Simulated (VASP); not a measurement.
# TiNi (Pm-3m) in VASP: a series of runs, part 2 of 2

VASP 6.6.1. Earlier steps stand in the parts before.

## Step 4: Single point, LDA, collinear spin, ferromagnetic start

This run uses another cell than the first one, of 14.67 Å³/atom.

The input, INCAR:

```
PREC = Accurate
ENCUT = 600
EDIFF = 1E-6
ISMEAR = -1
SIGMA = 0.05
LREAL = F
LASPH = T
NELM = 200
ALGO = Normal
ISIF = 2
LWAVE = F
LCHARG = F
ISPIN = 2
MAGMOM = 0 1.5
LORBIT = 11
LMAXMIX = 4
NBANDS = 22
GGA_COMPAT = F
```

The input, KPOINTS:

```
Automatic mesh
0
Gamma
  9 9 9
```

The input, POSCAR:

```
TiNi
1.0
    3.0845211155      0.0000000000      0.0000000000
    0.0000000000      3.0845211155      0.0000000000
    0.0000000000      0.0000000000      3.0845211155
Ti Ni
1 1
Direct
    0.5000000000      0.5000000000      0.5000000000
    0.0000000000      0.0000000000      0.0000000000
```

Potentials or basis: VASP PAW LDA potentials, release 64 (Ti_sv, Ni).

On the command line:

```bash
cat potpaw_LDA.64/Ti_sv/POTCAR potpaw_LDA.64/Ni/POTCAR > POTCAR
mpirun -np 1 vasp_std > vasp.out
```

OUTCAR:

```text
PREC = Accurate
   ENCUT = 600
   EDIFF = 1E-6
   ISMEAR = -1
   LREAL = F
   LASPH = T
   NELM = 200
   ISIF = 2
   ISPIN = 2
   LORBIT = 11

 ion  position               nearest neighbor table
   1  0.500  0.500  0.500-   2 2.67   2 2.67   2 2.67   2 2.67   2 2.67   2 2.67   2 2.67   2 2.67

   2  0.000  0.000  0.000-   1 2.67   1 2.67   1 2.67   1 2.67   1 2.67   1 2.67   1 2.67   1 2.67

  LATTYP: Found a simple cubic cell.
 ALAT       =     3.0845211155

  Lattice vectors:

 A1 = (   3.0845211155,   0.0000000000,   0.0000000000)
 A2 = (   0.0000000000,   3.0845211155,   0.0000000000)
 A3 = (   0.0000000000,   0.0000000000,   3.0845211155)

Analysis of symmetry for initial positions (statically):
=====================================================================
 Subroutine PRICEL returns:
 Original cell was already a primitive cell.

 Routine SETGRP: Setting up the symmetry group for a
 simple cubic supercell.

 Subroutine GETGRP returns: Found 48 space group operations
 (whereof 48 operations were pure point group operations)
 out of a pool of 48 trial point group operations.

The static configuration has the point symmetry O_h .

Analysis of symmetry for dynamics (positions and initial velocities):
=====================================================================
 Subroutine PRICEL returns:
 Original cell was already a primitive cell.

 Routine SETGRP: Setting up the symmetry group for a
 simple cubic supercell.

 Subroutine GETGRP returns: Found 48 space group operations
 (whereof 48 operations were pure point group operations)
 out of a pool of 48 trial point group operations.

The dynamic configuration has the point symmetry O_h .

Analysis of structural, dynamic, and magnetic symmetry:
=====================================================================
 Subroutine PRICEL returns:
[... 150 lines left out ...]

 Free energy of the ion-electron system (eV)
  ---------------------------------------------------
  ext. energy  EPLUGINS =         0.00000000
  ---------------------------------------------------
  free energy    TOTEN  =       -15.60476458 eV

  energy without entropy =      -15.57202402  energy(sigma->0) =      -15.58839430

 E-fermi :   8.1858     XC(G=0): -12.3167

 val. band max:        8.1525241429   @ k =   0.3333   0.3333   0.1111
 cond. band min:       8.1907284798   @ k =   0.3333   0.1111   0.1111
 fundamental gap:      0.0382043369
 Fermi energy:         8.1857645301

 spin component 1

 k-point     1 :       0.0000    0.0000    0.0000
  band No.  band energies     occupation
      1     -48.4404      1.00000
      2     -24.9407      1.00000
      3     -24.9407      1.00000
      4     -24.9407      1.00000
      5       0.8485      1.00000
      6       4.7603      1.00000
[... 589 lines left out ...]
     21      23.7988      0.00000
     22      26.5777      0.00000

 [... further k-points ...]

 spin component 2

 k-point     1 :       0.0000    0.0000    0.0000
  band No.  band energies     occupation
      1     -48.4410      1.00000
      2     -24.9413      1.00000
      3     -24.9413      1.00000
      4     -24.9413      1.00000
      5       0.8481      1.00000
      6       4.7596      1.00000
[... 589 lines left out ...]
     21      23.7984      0.00000
     22      26.5773      0.00000

 [... further k-points ...]

------------------------ aborting loop because EDIFF is reached ----------------------------------------

  FORCE on cell =-STRESS in cart. coord.  units (eV):
  Direction    XX          YY          ZZ          XY          YZ          ZX
  --------------------------------------------------------------------------------------
  -------------------------------------------------------------------------------------
  Total       -3.6993228     -3.6993228     -3.6993228     -0.0000000     -0.0000000      0.0000000
  in kB     -201.9619557   -201.9619557   -201.9619557     -0.0000000     -0.0000000      0.0000000
  external PRESSURE =    -201.9619557 kB  Pullay stress =       0.0000000 kB

 VOLUME and BASIS-vectors are now :
 -----------------------------------------------------------------------------
  energy-cutoff  :      600.00
  volume of cell :       29.35
      direct lattice vectors                 reciprocal lattice vectors
     3.084521115  0.000000000  0.000000000     0.324199434  0.000000000  0.000000000
     0.000000000  3.084521115  0.000000000     0.000000000  0.324199434  0.000000000
     0.000000000  0.000000000  3.084521115     0.000000000  0.000000000  0.324199434

 POSITION                                       TOTAL-FORCE (eV/Angst)
 -----------------------------------------------------------------------------------
      1.54226      1.54226      1.54226         0.000000      0.000000      0.000000
      0.00000      0.00000      0.00000         0.000000      0.000000      0.000000
 -----------------------------------------------------------------------------------
    total drift:                                0.000000      0.000000      0.000000

  FREE ENERGIE OF THE ION-ELECTRON SYSTEM (eV)
  ---------------------------------------------------
  free  energy   TOTEN  =       -15.6047645801 eV

  energy  without entropy=      -15.5720240158  energy(sigma->0) =      -15.58839430

 total charge

# of ion       s       p       d       tot
------------------------------------------
    1        2.223   6.131   1.813  10.166
    2        0.546   0.410   8.308   9.264
--------------------------------------------------
tot          2.769   6.541  10.120  19.430

 magnetization (x)

# of ion       s       p       d       tot
------------------------------------------
    1       -0.000  -0.000  -0.001  -0.001
    2       -0.000  -0.000  -0.001  -0.001
--------------------------------------------------
tot         -0.000  -0.000  -0.001  -0.001
```

OSZICAR:

```text
N       E                     dE             d eps       ncg     rms          rms(c)
DAV:   1     0.190238177795E+03    0.19024E+03   -0.11070E+04  3152   0.136E+03
DAV:   2    -0.924940517863E+00   -0.19116E+03   -0.18283E+03  3128   0.336E+02
DAV:   3    -0.174738653379E+02   -0.16549E+02   -0.16079E+02  4654   0.936E+01
DAV:   4    -0.180633351472E+02   -0.58947E+00   -0.58785E+00  3440   0.155E+01
DAV:   5    -0.180784635002E+02   -0.15128E-01   -0.15126E-01  3734   0.243E+00    0.133E+01
DAV:   6    -0.161258933548E+02    0.19526E+01   -0.88569E+00  3468   0.436E+01    0.767E+00
DAV:   7    -0.179848926297E+02   -0.18590E+01   -0.15606E+01  3684   0.371E+01    0.242E+01
DAV:   8    -0.156260364224E+02    0.23589E+01   -0.17017E+01  3586   0.310E+01    0.178E+00
DAV:   9    -0.156078157569E+02    0.18221E-01   -0.24051E-01  4214   0.449E+00    0.119E+00
DAV:  10    -0.156070326870E+02    0.78307E-03   -0.19383E-02  3612   0.133E+00    0.796E-01
DAV:  11    -0.156058605554E+02    0.11721E-02   -0.19465E-03  4176   0.450E-01    0.432E-01
DAV:  12    -0.156050198949E+02    0.84066E-03   -0.15534E-03  4014   0.379E-01    0.191E-01
DAV:  13    -0.156048095402E+02    0.21035E-03   -0.40299E-04  4566   0.165E-01    0.828E-02
DAV:  14    -0.156047726795E+02    0.36861E-04   -0.55791E-05  4544   0.608E-02    0.349E-02
DAV:  15    -0.156047666306E+02    0.60488E-05   -0.89486E-06  4192   0.242E-02    0.192E-02
DAV:  16    -0.156047645568E+02    0.20738E-05   -0.42088E-06  2384   0.188E-02    0.599E-03
DAV:  17    -0.156047645801E+02   -0.23268E-07   -0.57901E-07  1756   0.632E-03
   1 F= -.15604765E+02 E0= -.15588394E+02  d E =-.327406E-01  mag=    -0.0013
```

stdout:

```text
POSCAR found type information on POSCAR TiNi
 POSCAR found :  2 types and       2 ions
 scaLAPACK will be used
 LDA part: xc-table for (Slater(with rela. corr.)+CA(PZ))
 , standard interpolation
 POSCAR, INCAR and KPOINTS ok, starting setup
 FFT: planning ... GRIDC
 FFT: planning ... GRID_SOFT
 FFT: planning ... GRID
 WAVECAR not read
 entering main loop
```

Wall time 74 s (1 thread of AMD EPYC (Zen 3), shared host); peak memory 0.15 GiB.

Results:

```
Free energy                                           : -15.6048 eV
Pressure                                              : -20.2 GPa
Band gap on the k mesh                                : zero (filled and empty bands overlap)
Net moment                                            : 0.00 μB per cell
Valence electrons inside the program's atomic spheres : Ti 10.17; Ni 9.26
```

Caveat: the cell stands under tension; the moments typed at the start vanished in this run.

The gap in the log of VASP goes by the Fermi energy; the results here count the filled bands.